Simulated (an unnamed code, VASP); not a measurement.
**Two plane-wave programs on Cu**

Contents of INCAR:

```
SYSTEM = Cu
PREC = Accurate ; ENCUT = 600
EDIFF = 1E-6 ; ISMEAR = 0
SIGMA = 0.1 ; LREAL = .FALSE.
LASPH = .TRUE. ; NELM = 120
ALGO = Normal ; ISIF = 2
LWAVE = .FALSE. ; LCHARG = .TRUE.
GGA = PE ; LELF = .TRUE.
LVHAR = .TRUE. ; NBANDS = 12
GGA_COMPAT = .FALSE.
```

File KPOINTS:

```
Automatic mesh
0
G
  8 8 8
  0 0 0
```

The input POSCAR:

```
Cu
1.0
    0.0000000000      2.0375236776      2.0375236776
    2.0375236776      0.0000000000      2.0375236776
    2.0375236776      2.0375236776      0.0000000000
Cu
1
Direct
    0.0000000000      0.0000000000      0.0000000000
```

Input for the unnamed code:

```yaml
crystal:
  lattice:
    - [0.0, 2.0375236776, 2.0375236776]
    - [2.0375236776, 0.0, 2.0375236776]
    - [2.0375236776, 2.0375236776, 0.0]
  atoms:
    - { symbol: Cu, position: [0.0, 0.0, 0.0] }
basis:
  ecutwfc: 420
kpoints:
  mp_grid: { grid: [8, 8, 8] }
hamiltonian:
  xc: pbe
scf:
  occupations: { method: gaussian, width: 0.1 }
output:
  forces: true
  stress: true
  eigenvalues: true
```

Alike in both runs: task single point; functional PBE; k mesh 8 × 8 × 8; occupations gaussian, width 0.1 eV; no spin polarisation.

|  | VASP | unnamed code |
| --- | --- | --- |
| version | VASP 6.6.1 | unnamed code |
| potentials or method | VASP PAW PBE potentials, release 64 (Cu) | scalar-relativistic, plane waves, PAW |
| plane-wave cutoff (eV) | 600 | 420 |
| valence electrons in the cell | 11 | 19 |

The unnamed code gave:

- gap on the k mesh at the Fermi level (eV): none
- pressure (GPa): -19.8

Problem. Which values does VASP return?

Solution. gap on the k mesh at the Fermi level (eV): none; pressure (GPa): -17.8.

A gap of «none» marks a metal or a gap that the smearing closes. VASP's potentials hold 11 valence electrons a cell and the unnamed code's 19, so a difference there can come from the potentials and not from the codes.

Cost of the runs:

- unnamed code: 0.47 s of wall time on 1 thread of an Intel Xeon Platinum 8488C (Sapphire Rapids), started by `dft run input.yaml --threads 1 --pin off --max-ram 2560MiB --backend cpu --events-out ev --progress --plain --runs-dir out`.

Each time is that of a single run on a host shared with other jobs, which can slow it. A run may also have computed things that aren't shown. The unnamed code was a development build. These times show the scale of the cost.
